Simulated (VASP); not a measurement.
The system is TaSi2.

```
CELL_PARAMETERS angstrom
-1.62800 1.62800 3.95663
1.62800 -1.62800 3.95663
1.62800 1.62800 -3.95663
ATOMIC_POSITIONS crystal
Si 0.33482 0.33482 0.00000
Si 0.66518 0.66518 0.00000
Ta 0.00000 0.00000 0.00000
```

* Program: VASP 6.6.1
* Task: relaxation of cell and atoms
* Functional: r2SCAN
* Potentials or basis: VASP PAW PBE potentials, release 64 (Si, Ta_pv)
* Cutoff: 600 eV
* k mesh: 8 × 8 × 8
* Occupations: gaussian, width 0.1 eV
* Spin: no spin polarisation

At the start: pressure 9.3 GPa; volume 13.98 Å³/atom.

How do energy, volume and symmetry change on relaxing?

Over 7 steps the energy falls by 25.7 meV/atom and the volume is 14.52 Å³/atom (+3.8 %); space group I4/mmm (No. 139, to 0.1 Å) before and after.

Step by step:
| step | energy change (eV) | largest force (eV/Å) | pressure (GPa) | volume (Å³) |
| --- | --- | --- | --- | --- |
| 1 | 0.0000 | 0.3946 | 9.28 | 41.95 |
| 2 | 0.0762 | 0.0409 | -12.71 | 47.03 |
| 3 | -0.0690 | 0.2051 | -1.06 | 43.94 |
| 4 | -0.0690 | 0.2090 | -0.85 | 43.89 |
| 5 | -0.0754 | 0.1426 | -0.06 | 43.62 |
| 6 | -0.0756 | 0.1292 | 0.10 | 43.57 |
| 7 | -0.0770 | 0.0268 | 0.03 | 43.56 |

Final structure:
```xyz
3
Lattice="-1.6341 1.6341 4.0785 1.6341 -1.6341 4.0785 1.6341 1.6341 -4.0785" Properties=species:S:1:pos:R:3 pbc="T T T"
Si    1.6341    1.6341   -1.3746
Si    0.0000    0.0000    5.4531
Ta    1.6341    1.6341    4.0785
```

Caveat: the PAW data sets were made with another functional, which shifts forces and pressure a little; an odd number of electrons without spin polarisation forces a metal; a magnetic or distorted state may lie lower; the relaxation stopped at a loose force limit of 0.05 eV/Å, so its end isn't a converged minimum.

Run time: the r2SCAN cell relaxation behind this (3 atoms in its input) needed 44 min (wall time) on one MPI rank of Intel Xeon 8259CL. Command: `mpirun -np 1 vasp_std > vasp.out`. The host was shared with other jobs, which can slow a run.
